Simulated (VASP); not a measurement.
# Ti2O (P-3m1) in VASP: single point with r2SCAN

Aim: the single point of Ti2O with r2SCAN.

Everything below comes from runs of VASP 6.6.1. Logs are shortened: lines on timing, memory, paths and dates and some standing lists are left out, and cuts for length are marked.

**1. The cell of the first run**

Symmetry: P-3m1, No. 164, trigonal system. Conventional cell: a = 2.951 Å, b = 2.951 Å, c = 4.813 Å, α = 90.00°, β = 90.00°, γ = 120.00°. Within 3.1 Å of Ti (site symmetry 3m) lie 3 O at 2.14 Å and 12 Ti at 2.80 to 3.10 Å. O (site symmetry -3m) has 6 Ti at 2.14 Å within 2.8 Å.

**2. Single point, r2SCAN**

The input, POSCAR:

```
Ti2O
1.0
    2.9513661677      0.0000000000      0.0000000000
   -1.4756830839      2.5559580771      0.0000000000
    0.0000000000      0.0000000000      4.8131876157
Ti O
2 1
Direct
    0.6666666667      0.3333333333      0.2688717524
    0.3333333333      0.6666666667      0.7311282476
    0.0000000000      0.0000000000      0.0000000000
```

The input, INCAR.step1:

```
PREC = Accurate ; ENCUT = 520
ISMEAR = 0 ; SIGMA = 0.1
LREAL = False ; LASPH = True
NELM = 100 ; NBANDS = 22
GGA = PE ; ALGO = Normal
EDIFF = 1E-4 ; LWAVE = True
LCHARG = False
```

The input, INCAR.step2:

```
PREC = Accurate ; ENCUT = 520
EDIFF = 1E-6 ; ISMEAR = 0
SIGMA = 0.1 ; LREAL = False
LASPH = True ; NELM = 100
ALGO = Normal ; ISIF = 2
LWAVE = False ; LCHARG = False
METAGGA = R2SCAN ; LMIXTAU = True
NBANDS = 22 ; ISTART = 1
```

The input, KPOINTS:

```
Automatic mesh
0
Gamma
  18 18 10
```

Potentials or basis: VASP PAW PBE potentials, release 64 (Ti_sv, O).

Command:

```bash
$ cat potpaw_PBE.64/Ti_sv/POTCAR potpaw_PBE.64/O/POTCAR > POTCAR
$ cp INCAR.step1 INCAR
$ mpirun -np 1 vasp_std > vasp.out
$ cp INCAR.step2 INCAR
$ mpirun -np 1 vasp_std > vasp.out
```

OUTCAR:

```text
PREC = Accurate
   ENCUT = 520
   EDIFF = 1E-6
   ISMEAR = 0
   LREAL = False
   LASPH = True
   NELM = 100
   ISIF = 2
   METAGGA = R2SCAN
   ISTART = 1

 ion  position               nearest neighbor table
   1  0.667  0.333  0.269-   3 2.14   3 2.14   3 2.14   2 2.80   2 2.80   2 2.80
   2  0.333  0.667  0.731-   3 2.14   3 2.14   3 2.14   1 2.80   1 2.80   1 2.80
   3  0.000  0.000  0.000-   1 2.14   2 2.14   1 2.14   2 2.14   1 2.14   2 2.14

  LATTYP: Found a hexagonal cell.
 ALAT       =     2.9513661677
 C/A-ratio  =     1.6308337706

  Lattice vectors:

 A1 = (   2.9513661677,   0.0000000000,   0.0000000000)
 A2 = (  -1.4756830839,   2.5559580771,   0.0000000000)
 A3 = (   0.0000000000,   0.0000000000,   4.8131876157)

Analysis of symmetry for initial positions (statically):
=====================================================================
 Subroutine PRICEL returns:
 Original cell was already a primitive cell.

 Routine SETGRP: Setting up the symmetry group for a
 hexagonal supercell.

 Subroutine GETGRP returns: Found 12 space group operations
 (whereof 12 operations were pure point group operations)
 out of a pool of 24 trial point group operations.

The static configuration has the point symmetry D_3d.

Analysis of symmetry for dynamics (positions and initial velocities):
=====================================================================
 Subroutine PRICEL returns:
 Original cell was already a primitive cell.

 Routine SETGRP: Setting up the symmetry group for a
 hexagonal supercell.

 Subroutine GETGRP returns: Found 12 space group operations
 (whereof 12 operations were pure point group operations)
 out of a pool of 24 trial point group operations.

The dynamic configuration has the point symmetry D_3d.

 Subroutine INISYM returns: Found 12 space group operations
 (whereof 12 operations are pure point group operations),
 and found     1 'primitive' translations

----------------------------------------------------------------------------------------

                                     Primitive cell

  volume of cell :      36.3086

  direct lattice vectors                    reciprocal lattice vectors
     2.951366168  0.000000000  0.000000000     0.338826138  0.195621362  0.000000000
    -1.475683084  2.555958077  0.000000000     0.000000000  0.391242724  0.000000000
[... 85 lines left out ...]
   ENCUT  =  520.0 eV  38.22 Ry    6.18 a.u.   5.49  5.49  8.95*2*pi/ulx,y,z
   NELM   =    100;   NELMIN=  2; NELMDL=  0     # of ELM steps
   EDIFF  = 0.1E-05   stopping-criterion for ELM
   LREAL  =      F    real-space projection
   EDIFFG = 0.1E-04   stopping-criterion for IOM
   NSW    =      0    number of steps for IOM
   IBRION =     -1    ionic relax: 0-MD 1-quasi-New 2-CG
   NFREE  =      0    steps in history (QN), initial steepest desc. (CG)
   ISIF   =      2    stress and relaxation
   ISYM   =      2    0-nonsym 1-usesym 2-fastsym
   POTIM  = 0.5000    time-step for ionic-motion
   TEBEG  =    0.0;   TEEND  =   0.0 temperature during run
   PSTRESS=    0.0 pullay stress
   NELECT =      30.0000    total number of electrons
   NUPDOWN=      -1.0000    fix difference up-down
   EMIN   =  10.00;   EMAX   =-10.00  energy-range for DOS
   EFERMI =   0.00;   METHOD = LEGACY
   ISMEAR =     0;   SIGMA  =   0.10  broadening in eV -4-tet -1-fermi 0-gaus
   EFERMI_NEDOS =   21; number of points for ismear=-14 and -15
   IALGO  =     38    algorithm
   IMIX   =      4    mixing-type and parameters
     AMIX     =   0.40;   BMIX     =  1.00
     AMIX_MAG =   1.60;   BMIX_MAG =  1.00
  volume/ion in A,a.u.               =      12.10        81.67
  Fermi-wavevector in a.u.,A,eV,Ry     =   1.536192  2.902981 32.108179  2.359885
  Thomas-Fermi vector in A             =   2.642875
   LORBIT       =      0    0 simple, 1 ext, 2 COOP (PROOUT), +10 PAW based schemes
   METAGGA = R2SCAN    functional components
   LHFCALC =     F    Hartree Fock is set to
   AEXX    =    0.0000 exact exchange contribution
   IVDW    =     0    specifies the selected vdW correction
   LEPSILON=     F    determine dielectric tensor
   LRPA    =     F    only Hartree local field effects (RPA)
 non-spin polarized calculation
 Gauss-broadening in eV      SIGMA  =   0.10
  energy-cutoff  :      520.00
  volume of cell :       36.31
 maximum number of plane-waves:      1008
 NGX is ok and might be reduce to    24

 number of electron      29.9999998 magnetization

 Free energy of the ion-electron system (eV)
  ---------------------------------------------------
  ext. energy  EPLUGINS =         0.00000000
  ---------------------------------------------------
  free energy    TOTEN  =       -37.86338676 eV

  energy without entropy =      -37.85864714  energy(sigma->0) =      -37.86101695

 E-fermi :  10.0856     XC(G=0): -13.1515

 val. band max:       10.0855042690   @ k =   0.1667   0.0000   0.0000
 cond. band min:      10.0864193581   @ k =   0.3889   0.1667   0.5000
 fundamental gap:      0.0009150891
 Fermi energy:        10.0855884645

 k-point     1 :       0.0000    0.0000    0.0000
  band No.  band energies     occupation
      1     -49.5984      2.00000
      2     -49.4684      2.00000
      3     -25.2240      2.00000
      4     -24.5394      2.00000
      5     -24.5393      2.00000
      6     -24.4711      2.00000
[... 589 lines left out ...]
     21      13.3567      0.00000
     22      13.5310      0.00000

 [... further k-points ...]

------------------------ aborting loop because EDIFF is reached ----------------------------------------

  FORCE on cell =-STRESS in cart. coord.  units (eV):
  Direction    XX          YY          ZZ          XY          YZ          ZX
  --------------------------------------------------------------------------------------
  -------------------------------------------------------------------------------------
  Total        0.2137334      0.2137334      0.2193180     -0.0000000     -0.0000000      0.0000000
  in kB        9.4313398      9.4313398      9.6777700     -0.0000000     -0.0000000      0.0000000
  external PRESSURE =       9.5134832 kB  Pullay stress =       0.0000000 kB

 VOLUME and BASIS-vectors are now :
 -----------------------------------------------------------------------------
  energy-cutoff  :      520.00
  volume of cell :       36.31
      direct lattice vectors                 reciprocal lattice vectors
     2.951366168  0.000000000  0.000000000     0.338826138  0.195621362  0.000000000
    -1.475683084  2.555958077  0.000000000     0.000000000  0.391242724  0.000000000
     0.000000000  0.000000000  4.813187616     0.000000000  0.000000000  0.207762522

 POSITION                                       TOTAL-FORCE (eV/Angst)
 -----------------------------------------------------------------------------------
      1.47568      0.85199      1.29413         0.000000      0.000000      0.064676
     -0.00000      1.70397      3.51906         0.000000      0.000000     -0.064676
      0.00000      0.00000      0.00000        -0.000000      0.000000      0.000000
 -----------------------------------------------------------------------------------
    total drift:                                0.000000     -0.000000      0.000000

  FREE ENERGIE OF THE ION-ELECTRON SYSTEM (eV)
  ---------------------------------------------------
  free  energy   TOTEN  =       -37.8633867611 eV

  energy  without entropy=      -37.8586471372  energy(sigma->0) =      -37.86101695
```

Wall time 9.5 min (1 thread of Intel Xeon Platinum 8488C (Sapphire Rapids), shared host); peak memory 0.34 GiB.

Results:

```yaml
Free_energy: -37.8634 eV
Pressure: 1.0 GPa
Largest_force: 0.065 eV/Å
Band_gap_on_the_k_mesh: zero (bands 15 and 16 overlap by 0.98 eV)
```

Forces in eV/Å, atoms in the order of the input:
```
Ti   0.000  0.000  0.065
Ti   0.000  0.000 -0.065
O    0.000  0.000  0.000
```

Levels at points of the mesh, in eV from the Fermi level:
```
           k point  band 12  band 13  band 14  band 15  band 16  band 17  band 18  band 19
(0.00, 0.00, 0.00)    -6.42    -4.14    -0.36     0.20     0.56     0.56     1.12     1.12
(0.50, 0.00, 0.00)    -6.88    -2.73    -1.56    -0.75     1.15     1.83     2.91     2.96
(0.00, 0.00, 0.50)    -6.48    -2.22    -1.91     0.19     0.19     1.18     1.97     1.97
(0.50, 0.00, 0.50)    -6.81    -1.77    -1.52    -0.61    -0.53     1.04     2.86     3.03
```

Caveat: the PAW data sets were made with another functional, which shifts forces and pressure a little.
